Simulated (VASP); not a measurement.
Input of a VASP 6.6.1 run:

The input INCAR:

```
SYSTEM = TiAl3
PREC = Accurate
ENCUT = 520
EDIFF = 1E-6
ISMEAR = 0
SIGMA = 0.1
LREAL = .False.
LASPH = .True.
NELM = 100
ALGO = Fast
ISIF = 2
LWAVE = .False.
LCHARG = .True.
GGA = PS
LELF = .True.
LVHAR = .True.
NBANDS = 18
```

The input KPOINTS:

```
Automatic mesh
0
Gamma
  14 14 14
  0 0 0
```

The input POSCAR:

```
TiAl3
1.0
    3.9483448104      0.0000000000      0.0000000000
    0.0000000000      3.9483448104      0.0000000000
    0.0789668962      0.0000000000      3.9483448104
Ti Al
1 3
Direct
    0.0000000000      0.0000000000      0.0000000000
    0.5000000000      0.5000000000      0.0000000000
    0.5000000000      0.0000000000      0.5000000000
    0.0000000000      0.5000000000      0.5000000000
```

Potentials or basis: VASP PAW PBE potentials, release 64 (Ti_sv, Al).

Launch:

```bash
$ cat potpaw_PBE.64/Ti_sv/POTCAR potpaw_PBE.64/Al/POTCAR > POTCAR
$ mpirun -np 1 vasp_std > vasp.out
```

(1) Estimate the band gap on the k mesh.

(2) Estimate the pressure.

Answers

(1) zero (an odd number of electrons rules out a gap without spin polarisation).

(2) 0.1 GPa.

Caveat: the cell differs from its parent crystal (shear of c along a, cell held: +2.0 %); the PAW data sets were made with another functional, which shifts forces and pressure a little.

The PBEsol single point behind this (4 atoms in its input) took 41 min (wall time) on one MPI rank of AMD EPYC 9755. The host was shared with other jobs.
